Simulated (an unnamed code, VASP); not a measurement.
# One calculation of AsP, two programs

INCAR

```
ALGO = Normal
DIPOL = 0.5 0.5 0.500
EDIFF = 1E-6
ENCUT = 400
GGA = PE
GGA_COMPAT = F
IDIPOL = 3
ISIF = 2
ISMEAR = 0
IVDW = 12
LASPH = T
LCHARG = F
LDIPOL = T
LREAL = F
LWAVE = F
NBANDS = 12
NELM = 120
NELMDL = -8
PREC = Accurate
SIGMA = 0.02
```

KPOINTS

```
k-points
0
Gamma
  9 9 1
```

The input POSCAR:

```
AsP
1.0
    3.5220000000      0.0000000000      0.0000000000
   -1.7610000000      3.0501414721      0.0000000000
    0.0000000000      0.0000000000     28.0000000000
P As
1 1
Direct
    0.3333333333      0.6666666667      0.5050714286
    0.6666666667      0.3333333333      0.4949285714
```

Input for the unnamed code:

```yaml
crystal:
  lattice:
    - [3.522, 0.0, 0.0]
    - [-1.761, 3.0501414721, 0.0]
    - [0.0, 0.0, 28.0]
  atoms:
    - { symbol: P, position: [0.3333333333, 0.6666666667, 0.5050714286] }
    - { symbol: As, position: [0.6666666667, 0.3333333333, 0.4949285714] }
  periodic: [true, true, false]
basis:
  ecutwfc: 420
kpoints:
  mp_grid: { grid: [9, 9, 1] }
hamiltonian:
  xc: pbe
  dispersion: d3bj
scf:
  occupations: { method: gaussian, width: 0.02 }
output:
  forces: true
  stress: true
  eigenvalues: true
```

Alike in both runs: task single point; functional PBE; dispersion D3(BJ); k mesh 9 × 9 × 1; occupations gaussian, width 0.02 eV; no spin polarisation.

```csv
,VASP,unnamed code
version,VASP 6.6.1,unnamed code
potentials or method,"VASP PAW PBE potentials, release 64 (P, As)","scalar-relativistic, plane waves, PAW"
plane-wave cutoff (eV),400,420
valence electrons in the cell,10,20
```

|  | VASP | unnamed code | unnamed code less VASP |
| --- | --- | --- | --- |
| gap on the k mesh at the Fermi level (eV) | none | none | - |
| rms of the force components (eV/Å) | 1.400 | 1.382 | -0.0184 |

Atom by atom the forces differ by 0.018 eV/Å (rms over components). A gap of «none» marks a metal or a gap that the smearing closes. VASP's potentials hold 10 valence electrons a cell and the unnamed code's 20, so a difference there can come from the potentials and not from the codes.

Cost of the runs:

|  | unnamed code | VASP |
| --- | --- | --- |
| wall time | 4.2 s | not given |
| run on | 1 thread | 1 core |
| processor | Intel Xeon Platinum 8559C (Emerald Rapids) | Intel Xeon Platinum 8488C (Sapphire Rapids) |
| launch command | `dft run input.yaml --threads 1 --pin off --max-ram 3072MiB --backend cpu --events-out ev --progress --plain --runs-dir out` | `mpirun -np 1 vasp_std > vasp.out` |

Each time is that of a single run on a host shared with other jobs, which can slow it. A run may also have computed things that aren't shown. The unnamed code was a development build. These times show the scale of the cost.
